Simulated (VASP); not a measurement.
Input of a VASP 6.6.1 run:

File INCAR:

```
PREC = Accurate ; ENCUT = 520
EDIFF = 1E-6 ; ISMEAR = 0
SIGMA = 0.01 ; LREAL = False
LASPH = True ; NELM = 60
ALGO = Normal ; ISIF = 2
LWAVE = False ; LCHARG = False
NBANDS = 35
```

File KPOINTS:

```
Automatic mesh
0
Gamma
  10 10 10
```

File POSCAR:

```
SnO2
1.0
   -2.0000686112      2.0000686112      5.1236788559
    2.0000686112     -2.0000686112      5.1236788559
    2.0000686112      2.0000686112     -5.1236788559
Sn O
2 4
Direct
    0.0000000000      0.0000000000      0.0000000000
    0.7500000000      0.2500000000      0.5000000000
    0.5465225900      0.0465225900      0.5000000000
    0.2034774100      0.2034774100      0.0000000000
    0.9534774100      0.4534774100      0.5000000000
    0.7965225900      0.7965225900      0.0000000000
```

Potentials or basis: VASP PAW LDA potentials, release 64 (Sn_d, O).

Command:

```bash
$ cat potpaw_LDA.64/Sn_d/POTCAR potpaw_LDA.64/O/POTCAR > POTCAR
$ mpirun -np 1 vasp_std > vasp.out
```

Task: Predict the band gap on the k mesh.

Result: 1.52 eV (least direct gap 1.91 eV).

Task: Estimate the pressure.

Result: -3.0 GPa.

Task: Estimate the largest force.

Result: 0.158 eV/Å.

Forces on the atoms (eV/Å):
```
Sn   0.000  0.000  0.000
Sn   0.000  0.000  0.000
O    0.000  0.000  0.158
O    0.000  0.000 -0.158
O    0.000  0.000 -0.158
O    0.000  0.000  0.158
```

Caveat: the cell stands under tension; spin-orbit coupling is left out, which moves the levels of the heavy elements. A k mesh can miss the band edges.

Timing: the LDA single point behind this (6 atoms in its input) took 5.9 min of wall time on one MPI rank of AMD EPYC 9R45 (Zen 5). The host was shared, so the time is rough.
